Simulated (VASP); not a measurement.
Write the native input for VASP 6.6.1 that does the following.

```yaml
Task: relaxation of cell and atoms
Functional: PBE
Potentials_or_basis: VASP PAW PBE potentials, release 64 (Ca_sv, Si, N)
Cutoff: 600 eV
k_mesh: 6 × 6 × 6
Occupations: gaussian, width 0.1 eV
Spin: no spin polarisation
Dipole_correction: no
Further_INCAR_settings: ALGO = Fast; EDIFF = 1e-07; IBRION = 2; EDIFFG = -0.01; NSW = 100; ISIF = 3
```

The structure of Ca2Si3N3 lies in POSCAR:

```
Ca2Si3N3
1.0
    3.5064143122      2.0244292470      2.8168939125
   -3.5064143122      2.0244292470      2.8168939125
    0.0000000000     -4.0488584941      2.8168939125
Ca Si N
2 3 3
Direct
    0.8193706297      0.8193706297      0.8193706297
    0.1806293703      0.1806293703      0.1806293703
    0.3067150523      0.5000000000      0.6932849477
    0.6932849477      0.3067150523      0.5000000000
    0.5000000000      0.6932849477      0.3067150523
    0.6928489135      0.0000000000      0.3071510865
    0.3071510865      0.6928489135      0.0000000000
    0.0000000000      0.3071510865      0.6928489135
```

The cell was generated, and may not be a known phase.

One way to write it, as run:

INCAR

```
SYSTEM = Ca2Si3N3
ALGO     = Fast           ! electronic algorithm
EDIFF    = 1E-7           ! SCF threshold, eV
EDIFFG   = -0.01          ! ionic threshold
ENCUT    = 600            ! plane-wave cutoff, eV
GGA      = PE             ! functional
IBRION   = 2              ! ionic algorithm
ISIF     = 3              ! what is computed and relaxed
ISMEAR   = 0              ! smearing method
LASPH    = .True.         ! aspherical terms in the spheres
LCHARG   = .False.        ! write CHGCAR
LREAL    = .False.        ! projectors in reciprocal space
LWAVE    = .False.        ! write WAVECAR
NELM     = 80             ! most SCF steps
NSW      = 100            ! ionic steps
PREC     = Accurate       ! precision mode
SIGMA    = 0.1            ! smearing width, eV
```

KPOINTS

```
k-points
0
Gamma
  6 6 6
  0 0 0
```

Potentials or basis: VASP PAW PBE potentials, release 64 (Ca_sv, Si, N).

The run is started by

```sh
$ cat potpaw_PBE.64/Ca_sv/POTCAR potpaw_PBE.64/Si/POTCAR potpaw_PBE.64/N/POTCAR > POTCAR
$ mpirun -np 1 vasp_std > vasp.out
```

It gave:

The relaxed volume is 15.02 Å³/atom and the relaxed cell is a = 4.935 Å, b = 4.935 Å, c = 4.935 Å, α = 90.68°, β = 90.68°, γ = 90.68°. The space group after relaxing (to 0.1 Å) is R32 (No. 155) and the energy gained by relaxing is 0.1 meV/atom. The ionic steps are 6, the pressure after relaxing is 0.0 GPa and the largest force after relaxing is 0.008 eV/Å. The band gap on the k mesh is zero (an odd number of electrons rules out a gap without spin polarisation).

Caveat: an odd number of electrons without spin polarisation forces a metal; a magnetic or distorted state may lie lower.

Wall time 12 min on 1 thread of Oxide Virtual Turin-like Processor (shared host), peak memory 0.3 GiB.
